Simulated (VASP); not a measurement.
Te:

```
Te
1.0
     4.45400    0.00000    0.00000
    -2.22700    3.85728    0.00000
     0.00000    0.00000    5.92400
Te
3
Direct
  0.26900 0.00000 0.33333
  0.00000 0.26900 0.66667
  0.73100 0.73100 0.00000
```

* Program: VASP 6.6.1
* Task: relaxation of cell and atoms
* Functional: PBE
* Potentials or basis: VASP PAW PBE potentials, release 64 (Te)
* Cutoff: 500 eV
* k mesh: 7 × 7 × 4
* Occupations: fermi-dirac, width 0.05 eV
* Spin: no spin polarisation

At the start: pressure 1.5 GPa; volume 33.93 Å³/atom.

Q: Where does the relaxation end?

A: Over 6 steps the energy falls by 4.6 meV/atom and the volume is 34.98 Å³/atom (+3.1 %); space group P3_121 (No. 152, to 0.1 Å) before and after.

Step by step:
```
step  energy change (eV)  largest force (eV/Å)  pressure (GPa)  volume (Å³)
   1              0.0000                0.1520            1.45       101.78
   2             -0.0076                0.1107           -0.83       106.37
   3             -0.0132                0.0119            0.03       104.50
   4             -0.0132                0.0150            0.00       104.56
   5             -0.0134                0.0154            0.00       104.65
   6             -0.0137                0.0165           -0.02       104.93
```

Final structure:
```cif
data_structure
_symmetry_space_group_name_H-M 'P 1'
_symmetry_Int_Tables_number 1
_cell_length_a 4.5069
_cell_length_b 4.5069
_cell_length_c 5.9653
_cell_angle_alpha 90.000
_cell_angle_beta 90.000
_cell_angle_gamma 120.000
_cell_volume 104.93
loop_
_atom_site_label
_atom_site_type_symbol
_atom_site_fract_x
_atom_site_fract_y
_atom_site_fract_z
_atom_site_occupancy
Te1 Te 0.26955 0.00000 0.33333 1
Te2 Te 0.00000 0.26955 0.66667 1
Te3 Te 0.73045 0.73045 0.00000 1
```

The PBE cell relaxation behind this (3 atoms in its input) took 2.1 min on one MPI rank of Intel Xeon (Emerald Rapids). The command was `mpirun -np 1 vasp_std > vasp.out`. The host was shared, so the time is rough.
